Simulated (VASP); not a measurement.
Wanted: the native input for a VASP 6.6.1 run.

- Task: relaxation of cell and atoms
- Functional: PBE
- Potentials or basis: VASP PAW PBE potentials, release 64 (Pr_3, B), 4f in core
- Cutoff: 500 eV
- k mesh: 3 × 3 × 3
- Occupations: gaussian, width 0.2 eV
- Spin: no spin polarisation
- Dipole correction: no
- Further INCAR settings: ALGO = Normal; EDIFF = 1e-07; IBRION = 2; EDIFFG = -0.08; NSW = 36; ISIF = 3

The structure of Pr2B lies in POSCAR:

```
Pr2B
1.0
    6.0476380800      0.0000000000      0.0000000000
   -3.0238190400      5.2374082100      0.0000000000
    0.0000000000      0.0000000000      5.6648288900
Pr B
4 2
Direct
    0.0000000000      0.6531325000      0.5000000000
    0.6531325000      0.0000000000      0.5000000000
    0.3468675000      0.3468675000      0.5000000000
    0.0000000000      0.0000000000      0.0000000000
    0.6666666700      0.3333333300      0.0000000000
    0.3333333300      0.6666666700      0.0000000000
```

The cell was generated, and may not be a known phase.

One way to write it, as run:

INCAR

```
PREC = Accurate ; ENCUT = 500
EDIFF = 1E-7 ; ISMEAR = 0
SIGMA = 0.2 ; LREAL = False
LASPH = True ; NELM = 200
ALGO = Normal ; ISIF = 3
LWAVE = False ; LCHARG = False
GGA = PE ; IBRION = 2
NSW = 36 ; EDIFFG = -0.08
GGA_COMPAT = False ; NELMIN = 4
LMAXMIX = 6
```

KPOINTS

```
Automatic mesh
0
Gamma
  3 3 3
```

Potentials or basis: VASP PAW PBE potentials, release 64 (Pr_3, B), 4f in core.

The run is started by

```console
$ cat potpaw_PBE.64/Pr_3/POTCAR potpaw_PBE.64/B/POTCAR > POTCAR
$ mpirun -np 1 vasp_std > vasp.out
```

It gave:

The relaxed volume is 26.60 Å³/atom, the relaxed cell is a = 7.026 Å, b = 7.026 Å, c = 3.734 Å, α = 90.00°, β = 90.00°, γ = 120.00° and the space group after relaxing (to 0.1 Å) is P6/mmm (No. 191). The energy gained by relaxing is 829.5 meV/atom and the ionic steps are 24. The pressure after relaxing is 0.1 GPa, the largest force after relaxing is 0.028 eV/Å and the band gap on the k mesh is zero (bands 25 and 26 overlap by 0.81 eV).

Caveat: the k points lie up to 0.56 Å⁻¹ apart in the final cell, too coarse for converged energies and pressures of a metal; a cell axis changed by over 15 % at a fixed basis, so the end point is rough; spin-orbit coupling is left out, which moves the levels of the heavy elements; the 4f electrons are frozen in the core, so they carry no moment and show no levels.

Run time: 15 min on 1 thread of Intel(R) Xeon(R) Platinum 8488C (Sapphire Rapids) (shared host), peak memory 0.35 GiB.
